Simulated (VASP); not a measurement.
Input of a VASP 6.6.1 run:

POSCAR

```
AlN
1.0
    0.0000000000      1.9690000000      1.9690000000
    1.9690000000      0.0000000000      1.9690000000
    1.9690000000      1.9690000000      0.0000000000
Al N
1 1
Direct
    0.0000000000      0.0000000000      0.0000000000
    0.5000000000      0.5000000000      0.5000000000
```

INCAR.step1

```
SYSTEM = AlN
PREC = Accurate ; ENCUT = 500
EDIFF = 1E-8 ; ISMEAR = 0
SIGMA = 0.01 ; LREAL = .False.
LASPH = .True. ; NELM = 80
ALGO = Normal ; LWAVE = .True.
LCHARG = .False. ; GGA = PE
```

The input INCAR.step2:

```
SYSTEM = AlN
PREC = Accurate ; ENCUT = 500
EDIFF = 1E-8 ; ISMEAR = 0
SIGMA = 0.01 ; LREAL = .False.
LASPH = .True. ; NELM = 1
ALGO = Exact ; LWAVE = .True.
LCHARG = .False. ; GGA = PE
NBANDS = 104 ; LOPTICS = .True.
ISTART = 1
```

The input INCAR.step3:

```
SYSTEM = AlN
PREC = Accurate ; ENCUT = 500
EDIFF = 1E-8 ; ISMEAR = 0
SIGMA = 0.01 ; LREAL = .False.
LASPH = .True. ; ALGO = EVGW0
LWAVE = .False. ; LCHARG = .False.
GGA = PE ; NELMGW = 1
NBANDS = 104 ; ENCUTGW = 120.0
NOMEGA = 48 ; PRECFOCK = Fast
ISTART = 1 ; NBANDSGW = 12
```

Contents of KPOINTS:

```
regular mesh
0
Gamma
  6 6 6
  0 0 0
```

Potentials or basis: VASP PAW PBE potentials, release 64 (Al_GW, N_GW).

Launch:

```sh
$ cat potpaw_PBE.64/Al_GW/POTCAR potpaw_PBE.64/N_GW/POTCAR > POTCAR
$ cp INCAR.step1 INCAR
$ mpirun -np 1 vasp_std > vasp.out
$ cp INCAR.step2 INCAR
$ mpirun -np 1 vasp_std > vasp.out
$ cp INCAR.step3 INCAR
$ mpirun -np 1 vasp_std > vasp.out
```

What does it give for the quasiparticle gap?

6.47 eV.

Predict the least direct quasiparticle gap.

8.73 eV.

Predict the band gap on the k mesh, mean-field level.

5.16 eV, indirect (least direct gap 6.87 eV).

Caveat: the k points lie up to 0.46 Å⁻¹ apart; bands, screening cutoff and mesh are small and nothing is extrapolated, so the quasiparticle values aren't converged. A k mesh can miss the band edges.

Timing: the VASP run behind this (2 atoms in its input) took 4.1 min (wall time) on one MPI rank of Intel Xeon 8259CL. The host was shared with other jobs, which can slow a run.
